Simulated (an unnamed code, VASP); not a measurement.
# One calculation of WSe2, two programs

File INCAR:

```
SYSTEM = WSe2
PREC = Accurate ; ENCUT = 520
EDIFF = 1E-6 ; ISMEAR = 0
SIGMA = 0.05 ; LREAL = .FALSE.
LASPH = .TRUE. ; NELM = 80
ALGO = Normal ; ISIF = 2
LWAVE = .FALSE. ; LCHARG = .FALSE.
GGA = PS ; NBANDS = 20
```

The input KPOINTS:

```
Automatic mesh
0
G
  12 12 2
  0 0 0
```

File POSCAR:

```
WSe2
1.0
    3.3179375931      0.0000000000      0.0000000000
   -1.6589687966      2.7872156965      0.0000000000
    0.0000000000      0.0000000000     16.6581424200
W Se
1 2
Direct
    0.0000000000      0.0000000000      0.0000000000
    0.3333333333      0.6666666667      0.0997865200
    0.3333333333      0.6666666667      0.9002134800
```

Input for the unnamed code:

```yaml
crystal:
  lattice:
    - [3.3179375931, 0.0, 0.0]
    - [-1.6589687966, 2.7872156965, 0.0]
    - [0.0, 0.0, 16.65814242]
  atoms:
    - { symbol: W, position: [0.0, 0.0, 0.0] }
    - { symbol: Se, position: [0.3333333333, 0.6666666667, 0.09978652] }
    - { symbol: Se, position: [0.3333333333, 0.6666666667, 0.90021348] }
basis:
  ecutwfc: 420
kpoints:
  mp_grid: { grid: [12, 12, 2] }
hamiltonian:
  xc: pbesol
scf:
  occupations: { method: gaussian, width: 0.05 }
output:
  forces: true
  stress: true
  eigenvalues: true
  write_density: true
  write_potential: true
  elf: true
  volumetric_format: npy
```

Change from the starting cell: strain -0.0300 x Voigt [0, 1, 0, 0, 0, 0], atoms carried along.

Alike in both runs: task single point; functional PBEsol; k mesh 12 × 12 × 2; occupations gaussian, width 0.05 eV; no spin polarisation.

|  | VASP | unnamed code |
| --- | --- | --- |
| version | VASP 6.6.1 | unnamed code |
| potentials or method | VASP PAW PBE potentials, release 64 (W_sv, Se) | scalar-relativistic, plane waves, PAW |
| plane-wave cutoff (eV) | 520 | 420 |
| valence electrons in the cell | 26 | 46 |

The unnamed code gave:

```
gap on the k mesh at the Fermi level (eV) : 1.67
least direct gap on the mesh (eV)         : 1.67
rms of the force components (eV/Å)        : 0.143
```

Task: Which values does VASP return?

Result: gap on the k mesh at the Fermi level (eV): 1.67; least direct gap on the mesh (eV): 1.67; rms of the force components (eV/Å): 0.166.

VASP's potentials were made for PBE, not for PBEsol. Atom by atom the forces differ by 0.030 eV/Å (rms over components). VASP's potentials hold 26 valence electrons a cell and the unnamed code's 46, so a difference there can come from the potentials and not from the codes. The unnamed code's warnings: xc potential rough in thin density.

Neither program's run includes spin-orbit coupling.

How long it took:

- unnamed code: 71 s of wall time on 1 thread of an Intel Xeon at 2.5 GHz (Skylake/Cascade Lake), started by `dft run input.yaml --threads 1 --pin off --max-ram 2560MiB --backend cpu --events-out ev --progress --plain --runs-dir out`.

Each time is that of a single run on a host shared with other jobs, which can slow it. A time includes anything else that the run computed. The unnamed code was a development build. These times show the scale of the cost.
